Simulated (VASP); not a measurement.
Wanted: the native input for a VASP 6.6.1 run.

- Task: relaxation of cell and atoms
- Functional: PBE
- Potentials or basis: VASP PAW PBE potentials, release 64 (Si, Pb_d, O)
- Cutoff: 600 eV
- k mesh: 12 × 12 × 4
- Occupations: gaussian, width 0.1 eV
- Spin: no spin polarisation
- Dipole correction: no
- Further INCAR settings: ALGO = Normal; EDIFF = 1e-06; IBRION = 2; EDIFFG = -0.01; NSW = 100; ISIF = 3

The structure of Si2PbO3 lies in POSCAR:

```
Si2PbO3
1.0
    3.0810031982      0.0000000000      0.0000000000
   -1.5405015991      2.6682270387      0.0000000000
    0.0000000000      0.0000000000     13.3127389239
Si Pb O
2 1 3
Direct
    0.6666666667      0.3333333333      0.1006547516
    0.3333333333      0.6666666667      0.8993452484
    0.0000000000      0.0000000000      0.5000000000
    0.0000000000      0.0000000000      0.0000000000
    0.3333333333      0.6666666667      0.1538783063
    0.6666666667      0.3333333333      0.8461216937
```

One way to write it, as run:

INCAR

```
SYSTEM = Si2PbO3
ALGO = Normal
EDIFF = 1E-6
EDIFFG = -0.01
ENCUT = 600
GGA = PE
IBRION = 2
ISIF = 3
ISMEAR = 0
LASPH = .TRUE.
LCHARG = .FALSE.
LREAL = .FALSE.
LWAVE = .FALSE.
NELM = 60
NSW = 100
PREC = Accurate
SIGMA = 0.1
```

KPOINTS

```
k-points
0
G
  12 12 4
  0 0 0
```

Potentials or basis: VASP PAW PBE potentials, release 64 (Si, Pb_d, O).

Command:

```console
$ cat potpaw_PBE.64/Si/POTCAR potpaw_PBE.64/Pb_d/POTCAR potpaw_PBE.64/O/POTCAR > POTCAR
$ mpirun -np 1 vasp_std > vasp.out
```

Results of the run:

| Item | Value |
| --- | --- |
| Energy gained by relaxing | 0.0 meV/atom |
| Ionic steps | 2 |
| Pressure after relaxing | 0.0 GPa |
| Largest force after relaxing | 0.007 eV/Å |
| Band gap on the k mesh | zero (bands 20 and 21 overlap by 1.04 eV) |

Caveat: spin-orbit coupling is left out, which moves the levels of the heavy elements.

It took 3.4 min on 1 thread of Intel(R) Xeon(R) 6975P-C (Granite Rapids), on a shared host, peak memory 0.43 GiB.
